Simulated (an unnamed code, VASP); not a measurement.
**RePO4 in VASP and in the unnamed code**

POSCAR

```
RePO4
1.0
    2.5049615400      3.7191367800      0.0000000000
    2.5049615400     -3.7191367800      0.0000000000
    0.0000000000      0.0000000000     -6.5662954800
P Re O
2 2 8
Direct
    0.3580000000      0.6420000000      0.7500000000
    0.6420000000      0.3580000000      0.2500000000
    0.0000000000      0.0000000000      0.0000000000
    0.0000000000      0.0000000000      0.5000000000
    0.7060000000      0.7660000000      0.7500000000
    0.2940000000      0.2340000000      0.2500000000
    0.7660000000      0.7060000000      0.2500000000
    0.2340000000      0.2940000000      0.7500000000
    0.2460000000      0.7540000000      0.9300000000
    0.7540000000      0.2460000000      0.4300000000
    0.7540000000      0.2460000000      0.0700000000
    0.2460000000      0.7540000000      0.5700000000
```

The input INCAR.step1:

```
  PREC = Accurate
  ENCUT = 520
  ISMEAR = -1
  SIGMA = 0.1
  LREAL = F
  LASPH = T
  NELM = 80
  NBANDS = 48
  GGA = PE
  ALGO = Normal
  EDIFF = 1E-4
  LWAVE = T
  LCHARG = F
```

INCAR.step2

```
  PREC = Accurate
  ENCUT = 520
  EDIFF = 1E-6
  ISMEAR = -1
  SIGMA = 0.1
  LREAL = F
  LASPH = T
  NELM = 80
  ALGO = Normal
  ISIF = 2
  LWAVE = F
  LCHARG = F
  METAGGA = R2SCAN
  LMIXTAU = T
  NBANDS = 48
  ISTART = 1
```

KPOINTS

```
regular mesh
0
Gamma
  7 7 5
```

Input for the unnamed code:

```yaml
crystal:
  lattice:
    - [2.50496154, 3.71913678, 0.0]
    - [2.50496154, -3.71913678, 0.0]
    - [0.0, 0.0, -6.56629548]
  atoms:
    - { symbol: P, position: [0.358, 0.642, 0.75] }
    - { symbol: P, position: [0.642, 0.358, 0.25] }
    - { symbol: Re, position: [0.0, 0.0, 0.0] }
    - { symbol: Re, position: [0.0, 0.0, 0.5] }
    - { symbol: O, position: [0.706, 0.766, 0.75] }
    - { symbol: O, position: [0.294, 0.234, 0.25] }
    - { symbol: O, position: [0.766, 0.706, 0.25] }
    - { symbol: O, position: [0.234, 0.294, 0.75] }
    - { symbol: O, position: [0.246, 0.754, 0.93] }
    - { symbol: O, position: [0.754, 0.246, 0.43] }
    - { symbol: O, position: [0.754, 0.246, 0.07] }
    - { symbol: O, position: [0.246, 0.754, 0.57] }
  symmetry: { tolerance: 0.0003 }
kpoints:
  mp_grid: { grid: [7, 7, 5], shift: [0, 0, 0] }
  band_path:
    path:
      - [0.0, 0.0, 0.0]
      - [0.5, -0.5, 0.0]
      - [0.63658831, -0.36341169, 0.0]
      - [0.36341169, 0.36341169, 0.0]
      - [0.0, 0.0, 0.0]
      - [0.0, 0.0, -0.5]
      - [0.36341169, 0.36341169, -0.5]
      - [0.63658831, -0.36341169, -0.5]
      - [0.5, -0.5, -0.5]
      - [0.5, -0.5, 0.0]
      - [0.0, 0.0, 0.0]
    npoints: 7
magnetization:
  spin_polarized: false
scf:
  occupations: { method: fermi_dirac }
  lower_state_search: "off"
  max_iter: 200
hamiltonian:
  pseudopotentials: { kind: paw }
  xc: r2scan
basis:
  ecutwfc: 500
  fft_grid_basis: typed
output:
  forces: true
  stress: true
  eigenvalues: true
  bader: true
  populations: true
  elf: true
  write_potential: true
  volumetric_format: npy
  dos:
    e_range: [-12, 8]
    de: 0.05
    projected: { site_lists: { O: [O], P: [P], Re: [Re] } }
  write_density: true
checkpoint:
  read: saved_state
```

Alike in both runs: task single point; functional r2SCAN; k mesh 7 × 7 × 5; no spin polarisation.

|  | VASP | unnamed code |
| --- | --- | --- |
| version | VASP 6.6.1 | unnamed code |
| potentials or method | VASP PAW PBE potentials, release 64 (P, Re, O) | PAW plane waves |
| plane-wave cutoff (eV) | 520 | 500 |
| occupations | fermi-dirac, width 0.1 eV | fermi-dirac |
| valence electrons in the cell | 72 | 88 |

```tsv
	VASP	unnamed code	unnamed code less VASP
rms of the force components (eV/Å)	2.239	2.446	+0.2069
```

VASP's potentials were made for PBE, not for r2SCAN. Atom by atom the forces differ by 0.278 eV/Å (rms over components). VASP's potentials hold 72 valence electrons a cell and the unnamed code's 88, so a difference there can come from the potentials and not from the codes.

Spin-orbit coupling is off throughout.

Cost of the runs:

|  | VASP | unnamed code |
| --- | --- | --- |
| wall time | not given | 183 s |
| run on | 1 core | 1 thread |
| processor | Intel Xeon 6975P-C (Granite Rapids) | Arm Neoverse V2 |
| launch command | `mpirun -np 1 vasp_std > vasp.out` | `dft run input.yaml --threads 1 --pin off --max-ram 2560MiB --backend cpu --events-out ev --progress --plain --runs-dir out` |

Each time is that of a single run on a shared host, so it is rough. A time includes anything else that the run computed. The unnamed code was a development build.
